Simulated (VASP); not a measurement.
# SiC (F-43m) in VASP: notebook

Runs on SiC. Level: PBE+D3(BJ). Tasks: single point, relaxation of cell and atoms.

Everything below comes from runs of VASP 6.6.1. Logs are shortened: lines on timing, memory, paths and dates and some standing lists are left out, and cuts for length are marked.

**1. The cell of the first run**

The structure is cubic, space group F-43m (No. 216). Conventional cell: a = 4.349 Å, b = 4.349 Å, c = 4.349 Å, α = 90.00°, β = 90.00°, γ = 90.00°. Si (site symmetry -43m) has 4 C at 1.88 Å within 2.5 Å. Within 2.5 Å of C (site symmetry -43m) lie 4 Si at 1.88 Å.

**2. Single point, PBE+D3(BJ)**

INCAR reads:

```
SYSTEM = SiC
PREC = Accurate
ENCUT = 600
EDIFF = 1E-6
ISMEAR = 0
SIGMA = 0.02
LREAL = .FALSE.
LASPH = .TRUE.
NELM = 120
ALGO = Normal
ISIF = 2
LWAVE = .FALSE.
LCHARG = .FALSE.
GGA = PE
IVDW = 12
NBANDS = 11
GGA_COMPAT = .FALSE.
```

KPOINTS reads:

```
regular mesh
0
G
  10 10 10
  0 0 0
```

POSCAR reads:

```
SiC
1.0
    0.0000000000      2.1743509512      2.1743509512
    2.1743509512      0.0000000000      2.1743509512
    2.1743509512      2.1743509512      0.0000000000
Si C
1 1
Direct
    0.2500000000      0.2500000000      0.2500000000
    0.0000000000      0.0000000000      0.0000000000
```

Potentials or basis: VASP PAW PBE potentials, release 64 (Si, C).

Command:

```bash
$ cat potpaw_PBE.64/Si/POTCAR potpaw_PBE.64/C/POTCAR > POTCAR
$ mpirun -np 1 vasp_std > vasp.out
```

OUTCAR:

```text
SYSTEM = SiC
   PREC = Accurate
   ENCUT = 600
   EDIFF = 1E-6
   ISMEAR = 0
   LREAL = .FALSE.
   LASPH = .TRUE.
   NELM = 120
   ISIF = 2
   GGA = PE
   IVDW = 12
 IVDW          = 12

 ion  position               nearest neighbor table
   1  0.250  0.250  0.250-   2 1.88   2 1.88   2 1.88   2 1.88
   2  0.000  0.000  0.000-   1 1.88   1 1.88   1 1.88   1 1.88

  LATTYP: Found a face centered cubic cell.
 ALAT       =     4.3487019024

  Lattice vectors:

 A1 = (   0.0000000000,   2.1743509512,   2.1743509512)
 A2 = (   2.1743509512,   0.0000000000,   2.1743509512)
 A3 = (   2.1743509512,   2.1743509512,   0.0000000000)

Analysis of symmetry for initial positions (statically):
=====================================================================
 Subroutine PRICEL returns:
 Original cell was already a primitive cell.

 Routine SETGRP: Setting up the symmetry group for a
 face centered cubic supercell.

 Subroutine GETGRP returns: Found 24 space group operations
 (whereof 24 operations were pure point group operations)
 out of a pool of 48 trial point group operations.

The static configuration has the point symmetry T_d .

Analysis of symmetry for dynamics (positions and initial velocities):
=====================================================================
 Subroutine PRICEL returns:
 Original cell was already a primitive cell.

 Routine SETGRP: Setting up the symmetry group for a
 face centered cubic supercell.

 Subroutine GETGRP returns: Found 24 space group operations
 (whereof 24 operations were pure point group operations)
 out of a pool of 48 trial point group operations.

The dynamic configuration has the point symmetry T_d .

 Subroutine INISYM returns: Found 24 space group operations
 (whereof 24 operations are pure point group operations),
 and found     1 'primitive' translations

----------------------------------------------------------------------------------------

                                     Primitive cell

  volume of cell :      20.5598

  direct lattice vectors                    reciprocal lattice vectors
     0.000000000  2.174350951  2.174350951    -0.229953679  0.229953679  0.229953679
     2.174350951  0.000000000  2.174350951     0.229953679 -0.229953679  0.229953679
     2.174350951  2.174350951  0.000000000     0.229953679  0.229953679 -0.229953679

  length of vectors
     3.074996605  3.074996605  3.074996605     0.398291455  0.398291455  0.398291455

  position of ions in fractional coordinates (direct lattice)
     0.250000000  0.250000000  0.250000000
     0.000000000  0.000000000  0.000000000

  ion indices of the primitive-cell ions
   primitive index   ion index
                 1           1
                 2           2

----------------------------------------------------------------------------------------

 KPOINTS: regular mesh

Automatic generation of k-mesh.
 Grid dimensions read from file:
 generate k-points for:   10   10   10

 Generating k-lattice:

  Cartesian coordinates                     Fractional coordinates (reciprocal lattice)
    -0.022995368  0.022995368  0.022995368     0.100000000  0.000000000  0.000000000
     0.022995368 -0.022995368  0.022995368     0.000000000  0.100000000  0.000000000
     0.022995368  0.022995368 -0.022995368     0.000000000  0.000000000  0.100000000

  Length of vectors
     0.039829145  0.039829145  0.039829145

  Shift w.r.t. Gamma in fractional coordinates (k-lattice)
     0.000000000  0.000000000  0.000000000

 Subroutine IBZKPT returns following result:
 ===========================================

 Found     47 irreducible k-points:

 Following reciprocal coordinates:
            Coordinates               Weight
  0.000000  0.000000  0.000000      1.000000
  0.100000  0.000000  0.000000      8.000000
  0.200000  0.000000  0.000000      8.000000
  0.300000  0.000000  0.000000      8.000000
  0.400000  0.000000  0.000000      8.000000
  0.500000  0.000000  0.000000      4.000000
[... 16 lines left out ...]
  0.300000  0.300000  0.000000      6.000000
  0.400000  0.300000  0.000000     24.000000
 [... further k-points ...]
   k-points           NKPTS =     47   k-points in BZ     NKDIM =     47   number of bands    NBANDS=     11
   number of dos      NEDOS =    301   number of ions     NIONS =      2
   total plane-waves  NPLWV =  21952
   dimension x,y,z NGX =    28 NGY =   28 NGZ =   28
   dimension x,y,z NGXF=    56 NGYF=   56 NGZF=   56
   ions per type =               1   1
   NGX,Y,Z   is equivalent  to a cutoff of  15.14, 15.14, 15.14 a.u.
   NGXF,Y,Z  is equivalent  to a cutoff of  30.28, 30.28, 30.28 a.u.
 SYSTEM =  SiC
   PREC   = accura    normal or accurate (medium, high low for compatibility)
   ISTART =      0    job   : 0-new  1-cont  2-samecut
   ICHARG =      2    charge: 1-file 2-atom 10-const
   ISPIN  =      1    spin polarized calculation?
   LNONCOLLINEAR =      F non collinear calculations
   LSORBIT =      F    spin-orbit coupling
   LASPH  =      T    aspherical Exc in radial PAW
   ENCUT  =  600.0 eV  44.10 Ry    6.64 a.u.   6.14  6.14  6.14*2*pi/ulx,y,z
   NELM   =    120;   NELMIN=  2; NELMDL= -5     # of ELM steps
   EDIFF  = 0.1E-05   stopping-criterion for ELM
   LREAL  =      F    real-space projection
   EDIFFG = 0.1E-04   stopping-criterion for IOM
   NSW    =      0    number of steps for IOM
   IBRION =     -1    ionic relax: 0-MD 1-quasi-New 2-CG
   NFREE  =      0    steps in history (QN), initial steepest desc. (CG)
   ISIF   =      2    stress and relaxation
   ISYM   =      2    0-nonsym 1-usesym 2-fastsym
   POTIM  = 0.5000    time-step for ionic-motion
   TEBEG  =    0.0;   TEEND  =   0.0 temperature during run
   PSTRESS=    0.0 pullay stress
   NELECT =       8.0000    total number of electrons
   NUPDOWN=      -1.0000    fix difference up-down
   EMIN   =  10.00;   EMAX   =-10.00  energy-range for DOS
   EFERMI =   0.00;   METHOD = LEGACY
   ISMEAR =     0;   SIGMA  =   0.02  broadening in eV -4-tet -1-fermi 0-gaus
   EFERMI_NEDOS =   21; number of points for ismear=-14 and -15
   IALGO  =     38    algorithm
   IMIX   =      4    mixing-type and parameters
     AMIX     =   0.40;   BMIX     =  1.00
     AMIX_MAG =   1.60;   BMIX_MAG =  1.00
  volume/ion in A,a.u.               =      10.28        69.37
  Fermi-wavevector in a.u.,A,eV,Ry     =   1.195176  2.258555 19.435182  1.428446
  Thomas-Fermi vector in A             =   2.331148
   LORBIT       =      0    0 simple, 1 ext, 2 COOP (PROOUT), +10 PAW based schemes
   GGA     = PE    functional components
   LHFCALC =     F    Hartree Fock is set to
   AEXX    =    0.0000 exact exchange contribution
   IVDW    =    12    specifies the selected vdW correction
   LEPSILON=     F    determine dielectric tensor
   LRPA    =     F    only Hartree local field effects (RPA)
 non-spin polarized calculation
 Gauss-broadening in eV      SIGMA  =   0.02
  energy-cutoff  :      600.00
  volume of cell :       20.56
 maximum number of plane-waves:       701
 NGX is ok and might be reduce to    28

 number of electron       8.0000000 magnetization

 Free energy of the ion-electron system (eV)
  ---------------------------------------------------
  ext. energy  EPLUGINS =         0.00000000
  ---------------------------------------------------
  free energy    TOTEN  =       -15.05585897 eV

  energy without entropy =      -15.05585897  energy(sigma->0) =      -15.05585897

 E-fermi :   8.3618     XC(G=0): -11.3842

 val. band max:        8.1782912492   @ k =   0.0000   0.0000   0.0000
 cond. band min:       9.5296236680   @ k =   0.5000   0.5000   0.0000
 fundamental gap:      1.3513324188
 Fermi energy:         8.3618229260

 k-point     1 :       0.0000    0.0000    0.0000
  band No.  band energies     occupation
      1      -7.2752      2.00000
      2       8.1783      2.00000
      3       8.1783      2.00000
      4       8.1783      2.00000
      5      14.4869      0.00000
      6      15.5311      0.00000
      7      15.5311      0.00000
      8      15.5311      0.00000
      9      22.7233      0.00000
     10      22.7233      0.00000
     11      24.7591      0.00000

 k-point     2 :       0.1000    0.0000    0.0000
  band No.  band energies     occupation
      1      -7.0788      2.00000
      2       7.1691      2.00000
      3       8.0445      2.00000
      4       8.0445      2.00000
      5      14.7387      0.00000
      6      15.7752      0.00000
      7      15.7752      0.00000
      8      15.8142      0.00000
      9      21.7715      0.00000
     10      21.7715      0.00000
     11      24.5189      0.00000

 k-point     3 :       0.2000    0.0000    0.0000
  band No.  band energies     occupation
      1      -6.4984      2.00000
      2       5.0441      2.00000
      3       7.7374      2.00000
      4       7.7374      2.00000
      5      14.4408      0.00000
      6      16.1331      0.00000
      7      16.1331      0.00000
      8      17.0214      0.00000
      9      21.1063      0.00000
     10      21.1063      0.00000
     11      23.6269      0.00000

 k-point     4 :       0.3000    0.0000    0.0000
  band No.  band energies     occupation
      1      -5.5695      2.00000
      2       2.7227      2.00000
      3       7.4210      2.00000
      4       7.4210      2.00000
      5      14.0314      0.00000
      6      15.9867      0.00000
      7      15.9867      0.00000
      8      17.9855      0.00000
      9      21.9381      0.00000
     10      21.9381      0.00000
     11      23.3727      0.00000

 k-point     5 :       0.4000    0.0000    0.0000
  band No.  band energies     occupation
      1      -4.4194      2.00000
      2       0.6586      2.00000
      3       7.2020      2.00000
      4       7.2020      2.00000
      5      13.7614      0.00000
      6      15.6023      0.00000
      7      15.6023      0.00000
      8      18.2649      0.00000
      9      23.8797      0.00000
     10      23.8797      0.00000
     11      23.9780      0.00000
[... 211 lines left out ...]
 k-point    21 :      -0.3000    0.2000    0.0000
  band No.  band energies     occupation
      1      -4.1925      2.00000
      2       1.7477      2.00000
      3       4.3572      2.00000
      4       7.0063      2.00000
      5      13.7929      0.00000
      6      16.4841      0.00000
      7      16.9715      0.00000
      8      18.5302      0.00000
      9      20.9507      0.00000
     10      23.7024      0.00000
     11      27.3169      0.00000

 k-point    22 :      -0.2000    0.2000    0.0000
  band No.  band energies     occupation
      1      -5.2580      2.00000
      2       3.3685      2.00000
      3       4.9498      2.00000
      4       7.5313      2.00000
      5      14.7737      0.00000
      6      16.2397      0.00000
      7      16.5994      0.00000
      8      17.3930      0.00000
      9      19.7333      0.00000
     10      23.6677      0.00000
     11      27.4092      0.00000

 k-point    23 :       0.3000    0.3000    0.0000
  band No.  band energies     occupation
      1      -4.9910      2.00000
      2       3.8188      2.00000
      3       5.8073      2.00000
      4       5.8073      2.00000
      5      11.3573      0.00000
      6      13.8168      0.00000
      7      19.7760      0.00000
      8      19.7760      0.00000
      9      20.6669      0.00000
     10      25.3201      0.00000
     11      29.9352      0.00000

 k-point    24 :       0.4000    0.3000    0.0000
  band No.  band energies     occupation
      1      -4.1172      2.00000
      2       2.5913      2.00000
      3       5.0146      2.00000
      4       5.5440      2.00000
      5      11.0534      0.00000
      6      13.8302      0.00000
      7      19.8696      0.00000
      8      20.1717      0.00000
      9      22.0219      0.00000
     10      26.3155      0.00000
     11      29.5376      0.00000

 [... further k-points ...]

------------------------ aborting loop because EDIFF is reached ----------------------------------------

 Edisp (eV)   -0.60610

 E8    (eV) :    -0.2278

  FORCE on cell =-STRESS in cart. coord.  units (eV):
  Direction    XX          YY          ZZ          XY          YZ          ZX
  --------------------------------------------------------------------------------------
  -------------------------------------------------------------------------------------
  Total      -0.02494    -0.02494    -0.02494    -0.00000    -0.00000    -0.00000
  in kB      -1.94373    -1.94373    -1.94373    -0.00000    -0.00000    -0.00000
  external pressure =       -1.94 kB  Pullay stress =        0.00 kB

 VOLUME and BASIS-vectors are now :
 -----------------------------------------------------------------------------
  energy-cutoff  :      600.00
  volume of cell :       20.56
      direct lattice vectors                 reciprocal lattice vectors
     0.000000000  2.174350951  2.174350951    -0.229953679  0.229953679  0.229953679
     2.174350951  0.000000000  2.174350951     0.229953679 -0.229953679  0.229953679
     2.174350951  2.174350951  0.000000000     0.229953679  0.229953679 -0.229953679

 POSITION                                       TOTAL-FORCE (eV/Angst)
 -----------------------------------------------------------------------------------
      1.08718      1.08718      1.08718         0.000000      0.000000      0.000000
      0.00000      0.00000      0.00000        -0.000000     -0.000000     -0.000000
 -----------------------------------------------------------------------------------
    total drift:                                0.000000      0.000000      0.000000

  FREE ENERGIE OF THE ION-ELECTRON SYSTEM (eV)
  ---------------------------------------------------
  free  energy   TOTEN  =       -15.6619591653 eV

  energy  without entropy=      -15.6619591653  energy(sigma->0) =      -15.66195917
```

Run time: 36 s. Hardware: 1 thread of Intel Xeon 8481C, shared host; peak memory 0.16 GiB.

Results:

```yaml
Free_energy: -15.6620 eV
Pressure: -0.2 GPa
Band_gap_on_the_k_mesh: 1.35 eV (least direct gap 4.55 eV)
Dispersion_energy_per_atom: -0.303 eV
```

Levels at points of the mesh, in eV from the valence-band top:
```
           k point  band 2  band 3  band 4  band 5  band 6  band 7
(0.00, 0.00, 0.00)    0.00    0.00    0.00    6.31    7.35    7.35
(0.50, 0.00, 0.00)   -8.57   -1.05   -1.05    5.49    7.25    7.25
(0.50, 0.50, 0.00)   -7.81   -3.20   -3.20    1.35    4.35   14.11
```

A k mesh can miss the band edges.

**3. Relaxation of cell and atoms, PBE+D3(BJ)**

This run uses another cell than the first one, of 10.50 Å³/atom.

INCAR reads:

```
SYSTEM = SiC
PREC     = Accurate       ! precision mode
ENCUT    = 600            ! plane-wave cutoff, eV
EDIFF    = 1E-7           ! SCF threshold, eV
ISMEAR   = 0              ! smearing method
SIGMA    = 0.02           ! smearing width, eV
LREAL    = .FALSE.        ! projectors in reciprocal space
LASPH    = .TRUE.         ! aspherical terms in the spheres
NELM     = 120            ! most SCF steps
ALGO     = Normal         ! electronic algorithm
ISIF     = 3              ! what is computed and relaxed
LWAVE    = .FALSE.        ! write WAVECAR
LCHARG   = .FALSE.        ! write CHGCAR
GGA      = PE             ! functional
IVDW     = 12             ! dispersion correction
IBRION   = 2              ! ionic algorithm
NSW      = 70             ! ionic steps
EDIFFG   = -0.02          ! ionic threshold
GGA_COMPAT= .FALSE.      
NELMIN   = 4
```

KPOINTS reads:

```
Automatic mesh
0
G
  10 10 10
  0 0 0
```

POSCAR reads:

```
SiC
1.0
    0.0000000000      2.1896549156      2.1896549156
    2.1896549156      0.0000000000      2.1896549156
    2.1896549156      2.1896549156      0.0000000000
Si C
1 1
Direct
    0.2500000000      0.2500000000      0.2500000000
    0.0000000000      0.0000000000      0.0000000000
```

Potentials or basis: VASP PAW PBE potentials, release 64 (Si, C).

Command:

```bash
$ cat potpaw_PBE.64/Si/POTCAR potpaw_PBE.64/C/POTCAR > POTCAR
$ mpirun -np 1 vasp_std > vasp.out
```

It took 11 s on 1 thread of Intel Xeon 8481C, shared host; peak memory 0.17 GiB.

It converged, with:

```yaml
Free_energy: -15.6624 eV
Relaxed_volume: 10.27 Å³/atom
Relaxed_cell: a = 3.074 Å, b = 3.074 Å, c = 3.074 Å, α = 60.00°, β = 60.00°, γ = 60.00°
Space_group_after_relaxing_to_0.1_Å: F-43m (No. 216)
Energy_gained_by_relaxing: 3.4 meV/atom
Ionic_steps: 3
Pressure_after_relaxing: 0.0 GPa
Band_gap_on_the_k_mesh: 1.35 eV (least direct gap 4.55 eV)
Dispersion_energy_per_atom: -0.303 eV
```

Step by step:
| step | energy change (eV) | largest force (eV/Å) | pressure (GPa) | volume (Å³) |
| --- | --- | --- | --- | --- |
| 1 | 0.0000 | 0.0000 | -4.65 | 21.00 |
| 2 | 0.0004 | 0.0000 | 5.18 | 20.08 |
| 3 | -0.0068 | 0.0000 | -0.01 | 20.54 |

Final structure:
```cif
data_structure
_symmetry_space_group_name_H-M 'P 1'
_symmetry_Int_Tables_number 1
_cell_length_a 3.0741
_cell_length_b 3.0741
_cell_length_c 3.0741
_cell_angle_alpha 60.000
_cell_angle_beta 60.000
_cell_angle_gamma 60.000
_cell_volume 20.54
loop_
_atom_site_label
_atom_site_type_symbol
_atom_site_fract_x
_atom_site_fract_y
_atom_site_fract_z
_atom_site_occupancy
Si1 Si 0.25000 0.25000 0.25000 1
C1 C 0.00000 0.00000 0.00000 1
```

Levels at points of the mesh, in eV from the valence-band top:
```
           k point  band 2  band 3  band 4  band 5  band 6  band 7
(0.00, 0.00, 0.00)    0.00    0.00    0.00    6.32    7.36    7.36
(0.50, 0.00, 0.00)   -8.57   -1.05   -1.05    5.50    7.26    7.26
(0.50, 0.50, 0.00)   -7.82   -3.20   -3.20    1.35    4.35   14.12
```

A k mesh can miss the band edges.
